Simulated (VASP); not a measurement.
# InSe (R3m) in VASP: notebook

InSe is run at these levels: PBE+D3(BJ), PBEsol; tasks: single point.

Everything below comes from runs of VASP 6.6.1. Logs are shortened: lines on timing, memory, paths and dates and some standing lists are left out, and cuts for length are marked.

**Experimental background.**

From “The Interaction of Hydrogen with the van der Waals Crystal γ-InSe”, 2020, pmc:7321205, for a bulk crystal of InSe at 300 K: band gap 1.25 eV.

The results are compared with them further down.

### 1 The cell of the first run

The structure is trigonal, space group R3m (No. 160). Conventional cell: a = 4.037 Å, b = 4.037 Å, c = 24.908 Å, α = 90.00°, β = 90.00°, γ = 120.00°. Within 3.5 Å of In (site symmetry 3m) lie 3 Se at 2.66 Å and 1 In at 2.79 Å. Within 3.5 Å of In (site symmetry 3m) lie 3 Se at 2.66 Å and 1 In at 2.79 Å. Within 3.5 Å of Se (site symmetry 3m) lie 3 In at 2.66 Å. Se (site symmetry 3m) has 3 In at 2.66 Å within 3.5 Å.

### 2 Single point, PBE+D3(BJ)

The input, INCAR:

```
SYSTEM = InSe
PREC = Accurate ; ENCUT = 520
EDIFF = 1E-6 ; ISMEAR = 0
SIGMA = 0.02 ; LREAL = .False.
LASPH = .True. ; NELM = 60
ALGO = Normal ; ISIF = 2
LWAVE = .False. ; LCHARG = .False.
GGA = PE ; IVDW = 12
NBANDS = 27
```

The input, KPOINTS:

```
Automatic mesh
0
Gamma
  12 12 12
  0 0 0
```

The input, POSCAR:

```
InSe
1.0
    2.0184887456      1.1653750206      8.3027171543
   -2.0184887456      1.1653750206      8.3027171543
    0.0000000000     -2.3307500413      8.3027171543
In Se
2 2
Direct
   -0.0003856651     -0.0003856651     -0.0003856651
    0.1117587348      0.1117587348      0.1117587348
    0.6147242528      0.6147242528      0.6147242528
    0.8299026775      0.8299026775      0.8299026775
```

Potentials or basis: VASP PAW PBE potentials, release 64 (In_d, Se).

Started as:

```
$ cat potpaw_PBE.64/In_d/POTCAR potpaw_PBE.64/Se/POTCAR > POTCAR
$ mpirun -np 1 vasp_std > vasp.out
```

OUTCAR:

```text
SYSTEM = InSe
   PREC = Accurate
   ENCUT = 520
   EDIFF = 1E-6
   ISMEAR = 0
   LREAL = .False.
   LASPH = .True.
   NELM = 60
   ISIF = 2
   GGA = PE
   IVDW = 12
 IVDW          = 12

 ion  position               nearest neighbor table
   1  1.000  1.000  1.000-   3 2.66   3 2.66   3 2.66   2 2.79
   2  0.112  0.112  0.112-   4 2.66   4 2.66   4 2.66   1 2.79
   3  0.615  0.615  0.615-   1 2.66   1 2.66   1 2.66
   4  0.830  0.830  0.830-   2 2.66   2 2.66   2 2.66

  LATTYP: Found a trigonal (rhomboedric) cell.
 ALAT       =     8.6236597741
 COS(alpha) =     0.8904280396

  Lattice vectors:

 A1 = (   2.0184887456,   1.1653750206,   8.3027171543)
 A2 = (  -2.0184887456,   1.1653750206,   8.3027171543)
 A3 = (   0.0000000000,  -2.3307500413,   8.3027171543)

Analysis of symmetry for initial positions (statically):
=====================================================================
 Subroutine PRICEL returns:
 Original cell was already a primitive cell.

 Routine SETGRP: Setting up the symmetry group for a
 trigonal (rhombohedral) supercell.

 Subroutine GETGRP returns: Found  6 space group operations
 (whereof  6 operations were pure point group operations)
 out of a pool of 12 trial point group operations.

The static configuration has the point symmetry C_3v.

Analysis of symmetry for dynamics (positions and initial velocities):
=====================================================================
 Subroutine PRICEL returns:
 Original cell was already a primitive cell.

 Routine SETGRP: Setting up the symmetry group for a
 trigonal (rhombohedral) supercell.

 Subroutine GETGRP returns: Found  6 space group operations
 (whereof  6 operations were pure point group operations)
 out of a pool of 12 trial point group operations.

The dynamic configuration has the point symmetry C_3v.

 Subroutine INISYM returns: Found  6 space group operations
 (whereof  6 operations are pure point group operations),
 and found     1 'primitive' translations

----------------------------------------------------------------------------------------

                                     Primitive cell

  volume of cell :     117.1827

  direct lattice vectors                    reciprocal lattice vectors
     2.018488746  1.165375021  8.302717154     0.247710076  0.143015479  0.040147500
    -2.018488746  1.165375021  8.302717154    -0.247710076  0.143015479  0.040147500
     0.000000000 -2.330750041  8.302717154     0.000000000 -0.286030958  0.040147500

  length of vectors
     8.623659774  8.623659774  8.623659774     0.288834781  0.288834781  0.288834781

  position of ions in fractional coordinates (direct lattice)
     0.999614335  0.999614335  0.999614335
     0.111758735  0.111758735  0.111758735
     0.614724253  0.614724253  0.614724253
     0.829902678  0.829902678  0.829902678

  ion indices of the primitive-cell ions
   primitive index   ion index
                 1           1
                 2           2
                 3           3
                 4           4

----------------------------------------------------------------------------------------

 KPOINTS: Automatic mesh

Automatic generation of k-mesh.
 Grid dimensions read from file:
 generate k-points for:   12   12   12

 Generating k-lattice:

  Cartesian coordinates                     Fractional coordinates (reciprocal lattice)
     0.020642506  0.011917957  0.003345625     0.083333333 -0.000000000 -0.000000000
    -0.020642506  0.011917957  0.003345625    -0.000000000  0.083333333 -0.000000000
     0.000000000 -0.023835913  0.003345625     0.000000000  0.000000000  0.083333333

  Length of vectors
     0.024069565  0.024069565  0.024069565

  Shift w.r.t. Gamma in fractional coordinates (k-lattice)
     0.000000000  0.000000000  0.000000000

 Subroutine IBZKPT returns following result:
 ===========================================

 Found    189 irreducible k-points:

 Following reciprocal coordinates:
            Coordinates               Weight
  0.000000  0.000000  0.000000      1.000000
  0.083333  0.000000  0.000000      6.000000
  0.166667  0.000000  0.000000      6.000000
  0.250000 -0.000000  0.000000      6.000000
  0.333333  0.000000  0.000000      6.000000
  0.416667 -0.000000  0.000000      6.000000
[... 16 lines left out ...]
  0.500000  0.166667  0.000000     12.000000
 -0.416667  0.166667 -0.000000     12.000000
 [... further k-points ...]
   k-points           NKPTS =    189   k-points in BZ     NKDIM =    189   number of bands    NBANDS=     27
   number of dos      NEDOS =    301   number of ions     NIONS =      4
   total plane-waves  NPLWV = 262144
   dimension x,y,z NGX =    64 NGY =   64 NGZ =   64
   dimension x,y,z NGXF=   128 NGYF=  128 NGZF=  128
   ions per type =               2   2
   NGX,Y,Z   is equivalent  to a cutoff of  12.34, 12.34, 12.34 a.u.
   NGXF,Y,Z  is equivalent  to a cutoff of  24.68, 24.68, 24.68 a.u.
 SYSTEM =  InSe
   PREC   = accura    normal or accurate (medium, high low for compatibility)
   ISTART =      0    job   : 0-new  1-cont  2-samecut
   ICHARG =      2    charge: 1-file 2-atom 10-const
   ISPIN  =      1    spin polarized calculation?
   LNONCOLLINEAR =      F non collinear calculations
   LSORBIT =      F    spin-orbit coupling
   LASPH  =      T    aspherical Exc in radial PAW
   ENCUT  =  520.0 eV  38.22 Ry    6.18 a.u.  16.03 16.03 16.03*2*pi/ulx,y,z
   NELM   =     60;   NELMIN=  2; NELMDL= -5     # of ELM steps
   EDIFF  = 0.1E-05   stopping-criterion for ELM
   LREAL  =      F    real-space projection
   EDIFFG = 0.1E-04   stopping-criterion for IOM
   NSW    =      0    number of steps for IOM
   IBRION =     -1    ionic relax: 0-MD 1-quasi-New 2-CG
   NFREE  =      0    steps in history (QN), initial steepest desc. (CG)
   ISIF   =      2    stress and relaxation
   ISYM   =      2    0-nonsym 1-usesym 2-fastsym
   POTIM  = 0.5000    time-step for ionic-motion
   TEBEG  =    0.0;   TEEND  =   0.0 temperature during run
   PSTRESS=    0.0 pullay stress
   NELECT =      38.0000    total number of electrons
   NUPDOWN=      -1.0000    fix difference up-down
   EMIN   =  10.00;   EMAX   =-10.00  energy-range for DOS
   EFERMI =   0.00;   METHOD = LEGACY
   ISMEAR =     0;   SIGMA  =   0.02  broadening in eV -4-tet -1-fermi 0-gaus
   EFERMI_NEDOS =   21; number of points for ismear=-14 and -15
   IALGO  =     38    algorithm
   IMIX   =      4    mixing-type and parameters
     AMIX     =   0.40;   BMIX     =  1.00
     AMIX_MAG =   1.60;   BMIX_MAG =  1.00
  volume/ion in A,a.u.               =      29.30       197.70
  Fermi-wavevector in a.u.,A,eV,Ry     =   1.124730  2.125431 17.211602  1.265017
  Thomas-Fermi vector in A             =   2.261403
   LORBIT       =      0    0 simple, 1 ext, 2 COOP (PROOUT), +10 PAW based schemes
   GGA     = PE    functional components
   LHFCALC =     F    Hartree Fock is set to
   AEXX    =    0.0000 exact exchange contribution
   IVDW    =    12    specifies the selected vdW correction
   LEPSILON=     F    determine dielectric tensor
   LRPA    =     F    only Hartree local field effects (RPA)
 non-spin polarized calculation
 Gauss-broadening in eV      SIGMA  =   0.02
  energy-cutoff  :      520.00
  volume of cell :      117.18
 maximum number of plane-waves:      3183
   NGX = 33   NGY = 33   NGZ = 33

 number of electron      37.9999997 magnetization

 Free energy of the ion-electron system (eV)
  ---------------------------------------------------
  ext. energy  EPLUGINS =         0.00000000
  ---------------------------------------------------
  free energy    TOTEN  =       -14.15596678 eV

  energy without entropy =      -14.15596678  energy(sigma->0) =      -14.15596678

 E-fermi :   4.2806     XC(G=0):  -8.9160

 val. band max:        4.1406541469   @ k =   0.5000   0.5000   0.5000
 cond. band min:       4.4253595186   @ k =   0.5000   0.5000   0.5000
 fundamental gap:      0.2847053717
 Fermi energy:         4.2806337747

 k-point     1 :       0.0000    0.0000    0.0000
  band No.  band energies     occupation
      1     -10.7068      2.00000
      2     -10.5208      2.00000
      3     -10.5208      2.00000
      4     -10.4372      2.00000
      5     -10.4372      2.00000
      6     -10.4297      2.00000
[... 19 lines left out ...]
     26       9.5060      0.00000
     27      11.5798      0.00000

 k-point     2 :       0.0833    0.0000    0.0000
  band No.  band energies     occupation
      1     -10.7065      2.00000
      2     -10.5470      2.00000
      3     -10.5197      2.00000
      4     -10.4625      2.00000
      5     -10.4324      2.00000
      6     -10.4315      2.00000
[... 19 lines left out ...]
     26       9.6675      0.00000
     27      11.6499      0.00000

 k-point     3 :       0.1667    0.0000    0.0000
  band No.  band energies     occupation
      1     -10.7098      2.00000
      2     -10.6030      2.00000
      3     -10.5243      2.00000
      4     -10.5178      2.00000
      5     -10.4365      2.00000
      6     -10.4195      2.00000
[... 19 lines left out ...]
     26      10.0488      0.00000
     27      10.9541      0.00000

 k-point     4 :       0.2500   -0.0000    0.0000
  band No.  band energies     occupation
      1     -10.7335      2.00000
      2     -10.6430      2.00000
      3     -10.5951      2.00000
      4     -10.5169      2.00000
      5     -10.4432      2.00000
      6     -10.4018      2.00000
[... 19 lines left out ...]
     26      10.4972      0.00000
     27      10.7842      0.00000
[... 516 lines left out ...]
      4     -10.5256      2.00000
      5     -10.4425      2.00000
      6     -10.3878      2.00000
[... 19 lines left out ...]
     26      10.7745      0.00000
     27      11.0905      0.00000

 k-point    23 :       0.5000    0.1667    0.0000
  band No.  band energies     occupation
      1     -10.8090      2.00000
      2     -10.7042      2.00000
      3     -10.6496      2.00000
      4     -10.5291      2.00000
      5     -10.4436      2.00000
      6     -10.3800      2.00000
[... 19 lines left out ...]
     26      10.9834      0.00000
     27      11.5865      0.00000

 k-point    24 :      -0.4167    0.1667   -0.0000
  band No.  band energies     occupation
      1     -10.8190      2.00000
      2     -10.7141      2.00000
      3     -10.6488      2.00000
      4     -10.5305      2.00000
      5     -10.4440      2.00000
      6     -10.3771      2.00000
[... 19 lines left out ...]
     26      11.1191      0.00000
     27      11.8126      0.00000

 [... further k-points ...]

------------------------ aborting loop because EDIFF is reached ----------------------------------------

 Edisp (eV)   -1.19871

 E8    (eV) :    -0.5498

  FORCE on cell =-STRESS in cart. coord.  units (eV):
  Direction    XX          YY          ZZ          XY          YZ          ZX
  --------------------------------------------------------------------------------------
  -------------------------------------------------------------------------------------
  Total       0.03037     0.03037     0.02808     0.00000    -0.00000     0.00000
  in kB       0.41526     0.41526     0.38396     0.00000    -0.00000     0.00000
  external pressure =        0.40 kB  Pullay stress =        0.00 kB

 VOLUME and BASIS-vectors are now :
 -----------------------------------------------------------------------------
  energy-cutoff  :      520.00
  volume of cell :      117.18
      direct lattice vectors                 reciprocal lattice vectors
     2.018488746  1.165375021  8.302717154     0.247710076  0.143015479  0.040147500
    -2.018488746  1.165375021  8.302717154    -0.247710076  0.143015479  0.040147500
     0.000000000 -2.330750041  8.302717154     0.000000000 -0.286030958  0.040147500

 POSITION                                       TOTAL-FORCE (eV/Angst)
 -----------------------------------------------------------------------------------
      0.00000     -0.00000     24.89855         0.000000     -0.000000      0.014174
      0.00000     -0.00000      2.78370         0.000000      0.000000     -0.014182
      0.00000     -0.00000     15.31164         0.000000      0.000000     -0.014854
      0.00000     -0.00000     20.67134         0.000000     -0.000000      0.014862
 -----------------------------------------------------------------------------------
    total drift:                                0.000000     -0.000000     -0.000697

  FREE ENERGIE OF THE ION-ELECTRON SYSTEM (eV)
  ---------------------------------------------------
  free  energy   TOTEN  =       -15.3546777195 eV

  energy  without entropy=      -15.3546777195  energy(sigma->0) =      -15.35467772
```

Wall time 20 min (1 thread of Intel Xeon 6975P-C (Granite Rapids), shared host); peak memory 0.88 GiB.

Results:

```yaml
Free_energy: -15.3547 eV
Pressure: 0.0 GPa
Largest_force: 0.015 eV/Å
Band_gap_on_the_k_mesh: 0.28 eV
Dispersion_energy_per_atom: -0.300 eV
```

Forces on the atoms (eV/Å):
```
In   0.000  0.000  0.014
In   0.000  0.000 -0.014
Se   0.000  0.000 -0.015
Se   0.000  0.000  0.015
```

Levels at points of the mesh, in eV from the valence-band top:
```tsv
k point	band 16	band 17	band 18	band 19	band 20	band 21	band 22	band 23
(0.00, 0.00, 0.00)	-1.39	-1.39	-1.25	-1.25	1.68	2.00	4.23	4.23
(0.50, 0.00, 0.00)	-2.44	-2.40	-2.22	-1.68	1.10	1.92	3.65	3.95
(0.50, 0.50, 0.00)	-2.68	-2.56	-2.03	-1.52	1.06	1.94	3.28	3.51
(0.50, 0.50, 0.50)	-1.46	-1.17	-1.17	0.00	0.28	2.08	4.13	4.13
```

Caveat: spin-orbit coupling is left out, which moves the levels of the heavy elements.

[end of part 1 of 2]
